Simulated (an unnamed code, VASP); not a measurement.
## W in VASP and in the unnamed code

INCAR

```
PREC = Accurate
ENCUT = 600
EDIFF = 1E-6
ISMEAR = -1
SIGMA = 0.1
LREAL = F
LASPH = T
NELM = 80
ALGO = Normal
ISIF = 3
LWAVE = F
LCHARG = F
GGA = PS
IBRION = 2
NSW = 80
EDIFFG = -0.01
```

Contents of KPOINTS:

```
Automatic mesh
0
Gamma
  5 5 5
```

File POSCAR:

```
W
1.0
    5.0830000000      0.0000000000      0.0000000000
    0.0000000000      5.0830000000      0.0000000000
    0.0000000000      0.0000000000      5.0830000000
W
8
Direct
    0.0000000000      0.0000000000      0.0000000000
    0.5000000000      0.5000000000      0.5000000000
    0.0000000000      0.5000000000      0.2500000000
    0.0000000000      0.5000000000      0.7500000000
    0.2500000000      0.0000000000      0.5000000000
    0.7500000000      0.0000000000      0.5000000000
    0.5000000000      0.7500000000      0.0000000000
    0.5000000000      0.2500000000      0.0000000000
```

Input for the unnamed code:

```yaml
crystal:
  lattice:
    - [5.083, 0.0, 0.0]
    - [0.0, 5.083, 0.0]
    - [0.0, 0.0, 5.083]
  atoms:
    - { symbol: W, position: [0.0, 0.0, 0.0] }
    - { symbol: W, position: [0.5, 0.5, 0.5] }
    - { symbol: W, position: [0.0, 0.5, 0.25] }
    - { symbol: W, position: [0.0, 0.5, 0.75] }
    - { symbol: W, position: [0.25, 0.0, 0.5] }
    - { symbol: W, position: [0.75, 0.0, 0.5] }
    - { symbol: W, position: [0.5, 0.75, 0.0] }
    - { symbol: W, position: [0.5, 0.25, 0.0] }
hamiltonian:
  xc: pbesol
  pseudopotentials:
    kind: paw
    paw:
      W: "pseudopotentials/W.paw"
basis:
  ecutwfc: 420
  fft_grid_basis: typed
kpoints:
  mp_grid: { grid: [5, 5, 5], shift: [0, 0, 0] }
magnetization:
  spin_polarized: false
scf:
  occupations: { method: fermi_dirac, width: 0.1 }
relax:
  max_steps: 60
  f_tol: 0.01
  cell: {}
```

Alike in both runs: task relaxation of cell and atoms; functional PBEsol; k mesh 5 × 5 × 5; occupations fermi-dirac, width 0.1 eV; no spin polarisation.

|  | VASP | unnamed code |
| --- | --- | --- |
| version | VASP 6.6.1 | unnamed code |
| potentials or method | VASP PAW PBE potentials, release 64 (W_sv) | plane waves (420 eV) with PAW, scalar-relativistic |
| plane-wave cutoff (eV) | 600 | 420 |
| valence electrons in the cell | 112 | 112 |

|  | VASP | unnamed code | unnamed code less VASP |
| --- | --- | --- | --- |
| relaxed volume (Å³/atom) | 15.97 | 15.92 | -0.043 |
| relaxed length of the cell vector where the two differ most in proportion (Å) | 5.036 | 5.032 | -0.0046 |

VASP's potentials were made for PBE, not for PBEsol, and the unnamed code warns of the same on its side.

Neither program's run includes spin-orbit coupling.

Wall times: PBEsol relaxation in the unnamed code, 8 s on 4 threads of Intel Xeon Platinum 8259CL (Skylake/Cascade Lake). Each time covers all that its run computed. The hosts were shared with other jobs. The unnamed code was a development build.
